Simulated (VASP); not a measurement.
Here is a VASP 6.6.1 calculation.

File INCAR:

```
PREC     = Accurate       # precision mode
ENCUT    = 400            # plane-wave cutoff, eV
EDIFF    = 1E-6           # SCF threshold, eV
ISMEAR   = 0              # smearing method
SIGMA    = 0.1            # smearing width, eV
LREAL    = F              # projectors in reciprocal space
LASPH    = T              # aspherical terms in the spheres
NELM     = 200            # most SCF steps
ALGO     = Normal         # electronic algorithm
ISIF     = 2              # what is computed and relaxed
LWAVE    = F              # write WAVECAR
LCHARG   = F              # write CHGCAR
MAGMOM   = 0 0 0 0 0 0 0 0 0 0 0 0 0 0 0 # initial moments
LORBIT   = 11             # projections on sites
LSORBIT  = T              # spin-orbit coupling
GGA_COMPAT= F            
LORBMOM  = T            
LMAXMIX  = 4              # l up to which the mixer works
LDIPOL   = T            
IDIPOL   = 3            
DIPOL    = 0.5 0.5 0.500
GGA      = PE             # functional
IVDW     = 12             # dispersion correction
NBANDS   = 49             # bands
NELMDL   = -8
```

Contents of KPOINTS:

```
Automatic mesh
0
Gamma
  9 9 1
```

POSCAR

```
Te4Pt
1.0
    4.0533413749      0.0000000000      0.0000000000
   -2.0266706875      3.5102966009      0.0000000000
    0.0000000000      0.0000000000     22.4627295320
Te Pt
4 1
Direct
    0.3333333333      0.6666666667      0.3425743214
    0.6666666667      0.3333333333      0.4352694202
    0.3333333333      0.6666666667      0.5647305800
    0.6666666667      0.3333333333      0.6574256780
    0.0000000000      0.0000000000      0.5000000004
```

Potentials or basis: VASP PAW PBE potentials, release 64 (Te, Pt).

Launch:

```sh
$ cat potpaw_PBE.64/Te/POTCAR potpaw_PBE.64/Pt/POTCAR > POTCAR
$ mpirun -np 1 vasp_ncl > vasp.out
```

(1) Predict the dispersion energy per atom.

(2) Predict the net moment.

(3) Predict the largest force.

## Answers

(1) -0.419 eV.

(2) 0.00 μB per cell.

(3) 0.105 eV/Å.

Run time: the PBE+D3(BJ) single point with spin-orbit coupling behind this (5 atoms in its input) took 5.8 min on one MPI rank of Intel Xeon 6975P-C (Granite Rapids). The host was shared with other jobs, which can slow a run.
